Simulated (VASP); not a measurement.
# MgO2 (R-3m) in VASP: single point with r2SCAN

Aim: the single point of MgO2 with r2SCAN.

Everything below comes from runs of VASP 6.6.1. Logs are shortened: lines on timing, memory, paths and dates and some standing lists are left out, and cuts for length are marked.

### 1 The cell of the first run

The structure is trigonal, space group R-3m (No. 166). The conventional cell has a = 3.631 Å, b = 3.631 Å, c = 10.482 Å, α = 90.00°, β = 90.00°, γ = 120.00°. Within 3.1 Å of Mg (site symmetry -3m) lie 6 O at 2.32 Å. O (site symmetry 3m) has 1 O at 1.49 Å within 2.0 Å.

### 2 Single point, r2SCAN (strain +0.1312 x Voigt [1, 1, 0, 0, 0, 0])

POSCAR

```
MgO2
1.0
    1.8153056613      1.0480672122      3.4939788749
   -1.8153056613      1.0480672122      3.4939788749
    0.0000000000     -2.0961344245      3.4939788749
Mg O
1 2
Direct
    0.0000000000      0.0000000000      0.0000000000
    0.4287860000      0.4287860000      0.4287860000
    0.5712140000      0.5712140000      0.5712140000
```

INCAR.step1

```
PREC = Accurate
ENCUT = 920
ISMEAR = 0
SIGMA = 0.05
LREAL = F
LASPH = T
NELM = 120
NBANDS = 18
GGA = PE
ALGO = Normal
EDIFF = 1E-5
LWAVE = T
LCHARG = F
GGA_COMPAT = F
```

INCAR.step2

```
PREC = Accurate
ENCUT = 920
EDIFF = 1E-6
ISMEAR = 0
SIGMA = 0.05
LREAL = F
LASPH = T
NELM = 120
ALGO = Normal
ISIF = 2
LWAVE = F
LCHARG = F
METAGGA = R2SCAN
LMIXTAU = T
NBANDS = 18
ISTART = 1
GGA_COMPAT = F
```

KPOINTS

```
Automatic mesh
0
Gamma
  12 12 12
```

Potentials or basis: VASP PAW PBE potentials, release 64 (Mg_sv, O).

Started as:

```
$ cat potpaw_PBE.64/Mg_sv/POTCAR potpaw_PBE.64/O/POTCAR > POTCAR
$ cp INCAR.step1 INCAR
$ mpirun -np 1 vasp_std > vasp.out
$ cp INCAR.step2 INCAR
$ mpirun -np 1 vasp_std > vasp.out
```

OUTCAR:

```text
PREC = Accurate
   ENCUT = 920
   EDIFF = 1E-6
   ISMEAR = 0
   LREAL = F
   LASPH = T
   NELM = 120
   ISIF = 2
   METAGGA = R2SCAN
   ISTART = 1

 ion  position               nearest neighbor table
   1  0.000  0.000  0.000-
   2  0.429  0.429  0.429-   3 1.49
   3  0.571  0.571  0.571-   2 1.49

  LATTYP: Found a trigonal (rhomboedric) cell.
 ALAT       =     4.0745144378
 COS(alpha) =     0.6030116175

  Lattice vectors:

 A1 = (   1.8153056613,   1.0480672122,   3.4939788749)
 A2 = (  -1.8153056613,   1.0480672122,   3.4939788749)
 A3 = (   0.0000000000,  -2.0961344245,   3.4939788749)

Analysis of symmetry for initial positions (statically):
=====================================================================
 Subroutine PRICEL returns:
 Original cell was already a primitive cell.

 Routine SETGRP: Setting up the symmetry group for a
 trigonal (rhombohedral) supercell.

 Subroutine GETGRP returns: Found 12 space group operations
 (whereof 12 operations were pure point group operations)
 out of a pool of 12 trial point group operations.

The static configuration has the point symmetry D_3d.

Analysis of symmetry for dynamics (positions and initial velocities):
=====================================================================
 Subroutine PRICEL returns:
 Original cell was already a primitive cell.

 Routine SETGRP: Setting up the symmetry group for a
 trigonal (rhombohedral) supercell.

 Subroutine GETGRP returns: Found 12 space group operations
 (whereof 12 operations were pure point group operations)
 out of a pool of 12 trial point group operations.

The dynamic configuration has the point symmetry D_3d.

 Subroutine INISYM returns: Found 12 space group operations
 (whereof 12 operations are pure point group operations),
 and found     1 'primitive' translations

----------------------------------------------------------------------------------------

                                     Primitive cell

  volume of cell :      39.8851

  direct lattice vectors                    reciprocal lattice vectors
     1.815305661  1.048067212  3.493978875     0.275435708  0.159022880  0.095402218
    -1.815305661  1.048067212  3.493978875    -0.275435708  0.159022880  0.095402218
     0.000000000 -2.096134425  3.493978875     0.000000000 -0.318045760  0.095402218

  length of vectors
     4.074514438  4.074514438  4.074514438     0.332046215  0.332046215  0.332046215

  position of ions in fractional coordinates (direct lattice)
     0.000000000  0.000000000  0.000000000
     0.428786000  0.428786000  0.428786000
     0.571214000  0.571214000  0.571214000

  ion indices of the primitive-cell ions
   primitive index   ion index
                 1           1
                 2           2
                 3           3

----------------------------------------------------------------------------------------

 KPOINTS: Automatic mesh

Automatic generation of k-mesh.
 Grid dimensions read from file:
 generate k-points for:   12   12   12

 Generating k-lattice:

  Cartesian coordinates                     Fractional coordinates (reciprocal lattice)
     0.022952976  0.013251907  0.007950185     0.083333333  0.000000000 -0.000000000
    -0.022952976  0.013251907  0.007950185     0.000000000  0.083333333 -0.000000000
     0.000000000 -0.026503813  0.007950185    -0.000000000 -0.000000000  0.083333333

  Length of vectors
     0.027670518  0.027670518  0.027670518

  Shift w.r.t. Gamma in fractional coordinates (k-lattice)
     0.000000000  0.000000000  0.000000000

 Subroutine IBZKPT returns following result:
 ===========================================

 Found    189 irreducible k-points:

 Following reciprocal coordinates:
            Coordinates               Weight
  0.000000  0.000000  0.000000      1.000000
  0.083333 -0.000000  0.000000      6.000000
  0.166667  0.000000  0.000000      6.000000
  0.250000  0.000000  0.000000      6.000000
  0.333333 -0.000000  0.000000      6.000000
  0.416667 -0.000000  0.000000      6.000000
[... 16 lines left out ...]
  0.500000  0.166667  0.000000     12.000000
 -0.416667  0.166667  0.000000     12.000000
 [... further k-points ...]
   k-points           NKPTS =    189   k-points in BZ     NKDIM =    189   number of bands    NBANDS=     18
   number of dos      NEDOS =    301   number of ions     NIONS =      3
   total plane-waves  NPLWV =  64000
   dimension x,y,z NGX =    40 NGY =   40 NGZ =   40
   dimension x,y,z NGXF=    80 NGYF=   80 NGZF=   80
   ions per type =               1   2
   NGX,Y,Z   is equivalent  to a cutoff of  16.32, 16.32, 16.32 a.u.
   NGXF,Y,Z  is equivalent  to a cutoff of  32.64, 32.64, 32.64 a.u.
 SYSTEM =  unknown system
   PREC   = accura    normal or accurate (medium, high low for compatibility)
   ISTART =      1    job   : 0-new  1-cont  2-samecut
   ICHARG =      0    charge: 1-file 2-atom 10-const
   ISPIN  =      1    spin polarized calculation?
   LNONCOLLINEAR =      F non collinear calculations
   LSORBIT =      F    spin-orbit coupling
   LASPH  =      T    aspherical Exc in radial PAW
   ENCUT  =  920.0 eV  67.62 Ry    8.22 a.u.  10.08 10.08 10.08*2*pi/ulx,y,z
   NELM   =    120;   NELMIN=  2; NELMDL=  0     # of ELM steps
   EDIFF  = 0.1E-05   stopping-criterion for ELM
   LREAL  =      F    real-space projection
   EDIFFG = 0.1E-04   stopping-criterion for IOM
   NSW    =      0    number of steps for IOM
   IBRION =     -1    ionic relax: 0-MD 1-quasi-New 2-CG
   NFREE  =      0    steps in history (QN), initial steepest desc. (CG)
   ISIF   =      2    stress and relaxation
   ISYM   =      2    0-nonsym 1-usesym 2-fastsym
   POTIM  = 0.5000    time-step for ionic-motion
   TEBEG  =    0.0;   TEEND  =   0.0 temperature during run
   PSTRESS=    0.0 pullay stress
   NELECT =      22.0000    total number of electrons
   NUPDOWN=      -1.0000    fix difference up-down
   EMIN   =  10.00;   EMAX   =-10.00  energy-range for DOS
   EFERMI =   0.00;   METHOD = LEGACY
   ISMEAR =     0;   SIGMA  =   0.05  broadening in eV -4-tet -1-fermi 0-gaus
   EFERMI_NEDOS =   21; number of points for ismear=-14 and -15
   IALGO  =     38    algorithm
   IMIX   =      4    mixing-type and parameters
     AMIX     =   0.40;   BMIX     =  1.00
     AMIX_MAG =   1.60;   BMIX_MAG =  1.00
  volume/ion in A,a.u.               =      13.30        89.72
  Fermi-wavevector in a.u.,A,eV,Ry     =   1.342597  2.537140 24.525399  1.802566
  Thomas-Fermi vector in A             =   2.470738
   LORBIT       =      0    0 simple, 1 ext, 2 COOP (PROOUT), +10 PAW based schemes
   METAGGA = R2SCAN    functional components
   LHFCALC =     F    Hartree Fock is set to
   AEXX    =    0.0000 exact exchange contribution
   IVDW    =     0    specifies the selected vdW correction
   LEPSILON=     F    determine dielectric tensor
   LRPA    =     F    only Hartree local field effects (RPA)
 non-spin polarized calculation
 Gauss-broadening in eV      SIGMA  =   0.05
  energy-cutoff  :      920.00
  volume of cell :       39.89
 maximum number of plane-waves:      2548
   NGX = 21   NGY = 21   NGZ = 21

 number of electron      21.9999998 magnetization

 Free energy of the ion-electron system (eV)
  ---------------------------------------------------
  ext. energy  EPLUGINS =         0.00000000
  ---------------------------------------------------
  free energy    TOTEN  =       -20.63340165 eV

  energy without entropy =      -20.63340165  energy(sigma->0) =      -20.63340165

 E-fermi :   1.4954     XC(G=0):  -9.7149

 val. band max:        1.0109207996   @ k =   0.5000   0.5000   0.0000
 cond. band min:       3.6371841813   @ k =   0.3333   0.3333   0.3333
 fundamental gap:      2.6262633817
 Fermi energy:         1.4953860382

 k-point     1 :       0.0000    0.0000    0.0000
  band No.  band energies     occupation
      1     -76.7547      2.00000
      2     -41.9086      2.00000
      3     -41.8307      2.00000
      4     -41.8307      2.00000
      5     -20.8069      2.00000
      6     -14.0963      2.00000
[... 10 lines left out ...]
     17      14.9417      0.00000
     18      15.0826      0.00000

 k-point     2 :       0.0833   -0.0000    0.0000
  band No.  band energies     occupation
      1     -76.7547      2.00000
      2     -41.9086      2.00000
      3     -41.8311      2.00000
      4     -41.8308      2.00000
      5     -20.7922      2.00000
      6     -14.1136      2.00000
[... 10 lines left out ...]
     17      14.8717      0.00000
     18      15.1251      0.00000

 k-point     3 :       0.1667    0.0000    0.0000
  band No.  band energies     occupation
      1     -76.7547      2.00000
      2     -41.9085      2.00000
      3     -41.8323      2.00000
      4     -41.8310      2.00000
      5     -20.7518      2.00000
      6     -14.1607      2.00000
[... 10 lines left out ...]
     17      14.6879      0.00000
     18      15.2973      0.00000

 k-point     4 :       0.2500    0.0000    0.0000
  band No.  band energies     occupation
      1     -76.7546      2.00000
      2     -41.9084      2.00000
      3     -41.8338      2.00000
      4     -41.8313      2.00000
      5     -20.6956      2.00000
      6     -14.2251      2.00000
[... 375 lines left out ...]
      4     -41.8324      2.00000
      5     -20.5874      2.00000
      6     -14.4214      2.00000
[... 10 lines left out ...]
     17      14.5512      0.00000
     18      16.6466      0.00000

 k-point    23 :       0.5000    0.1667    0.0000
  band No.  band energies     occupation
      1     -76.7546      2.00000
      2     -41.9083      2.00000
      3     -41.8361      2.00000
      4     -41.8328      2.00000
      5     -20.5601      2.00000
      6     -14.4277      2.00000
[... 10 lines left out ...]
     17      14.5939      0.00000
     18      16.3637      0.00000

 k-point    24 :      -0.4167    0.1667    0.0000
  band No.  band energies     occupation
      1     -76.7546      2.00000
      2     -41.9082      2.00000
      3     -41.8364      2.00000
      4     -41.8330      2.00000
      5     -20.5592      2.00000
      6     -14.3981      2.00000
[... 10 lines left out ...]
     17      14.7200      0.00000
     18      16.0501      0.00000

 [... further k-points ...]

------------------------ aborting loop because EDIFF is reached ----------------------------------------

  FORCE on cell =-STRESS in cart. coord.  units (eV):
  Direction    XX          YY          ZZ          XY          YZ          ZX
  --------------------------------------------------------------------------------------
  -------------------------------------------------------------------------------------
  Total       -6.1381138     -6.1381138     -1.2308527      0.0000000      0.0000000      0.0000000
  in kB     -246.5670826   -246.5670826    -49.4431638      0.0000000      0.0000000      0.0000000
  external PRESSURE =    -180.8591097 kB  Pullay stress =       0.0000000 kB

 VOLUME and BASIS-vectors are now :
 -----------------------------------------------------------------------------
  energy-cutoff  :      920.00
  volume of cell :       39.89
      direct lattice vectors                 reciprocal lattice vectors
     1.815305661  1.048067212  3.493978875     0.275435708  0.159022880  0.095402218
    -1.815305661  1.048067212  3.493978875    -0.275435708  0.159022880  0.095402218
     0.000000000 -2.096134425  3.493978875     0.000000000 -0.318045760  0.095402218

 POSITION                                       TOTAL-FORCE (eV/Angst)
 -----------------------------------------------------------------------------------
      0.00000      0.00000      0.00000         0.000000      0.000000      0.000000
      0.00000     -0.00000      4.49451         0.000000      0.000000     -0.983405
      0.00000     -0.00000      5.98743         0.000000     -0.000000      0.983405
 -----------------------------------------------------------------------------------
    total drift:                               -0.000000     -0.000000      0.000000

  FREE ENERGIE OF THE ION-ELECTRON SYSTEM (eV)
  ---------------------------------------------------
  free  energy   TOTEN  =       -20.6334016452 eV

  energy  without entropy=      -20.6334016452  energy(sigma->0) =      -20.63340165
```

It took 9.8 min on 1 thread of Intel Xeon 6975P-C (Granite Rapids), shared host; peak memory 0.45 GiB.

What came out:

| Quantity | Value |
| --- | --- |
| Free energy | -20.6334 eV |
| Pressure | -18.1 GPa |
| Largest force | 0.983 eV/Å |
| Band gap on the k mesh | 2.63 eV (least direct gap 2.86 eV) |

Forces in eV/Å, atoms in the order of the input:
```
Mg   0.000  0.000  0.000
O    0.000  0.000 -0.983
O    0.000  0.000  0.983
```

Stress tensor (GPa, compression positive):
```
-24.66   0.00   0.00
  0.00 -24.66   0.00
  0.00   0.00  -4.94
```

Levels at points of the mesh, in eV from the valence-band top:
```tsv
k point	band 9	band 10	band 11	band 12	band 13	band 14
(0.00, 0.00, 0.00)	-3.65	-0.75	-0.75	3.14	5.50	11.75
(0.50, 0.00, 0.00)	-3.77	-1.16	-0.62	4.91	7.28	7.72
(0.50, 0.50, 0.00)	-4.46	-1.67	0.00	4.29	6.49	8.89
(0.50, 0.50, 0.50)	-4.08	-0.08	-0.08	2.91	4.11	8.33
```

Caveat: the cell differs from its parent crystal (strain +0.1312 x Voigt [1, 1, 0, 0, 0, 0]); the stress differs along the axes, from -25 to -5 GPa; the PAW data sets were made with another functional, which shifts forces and pressure a little. A k mesh can miss the band edges.
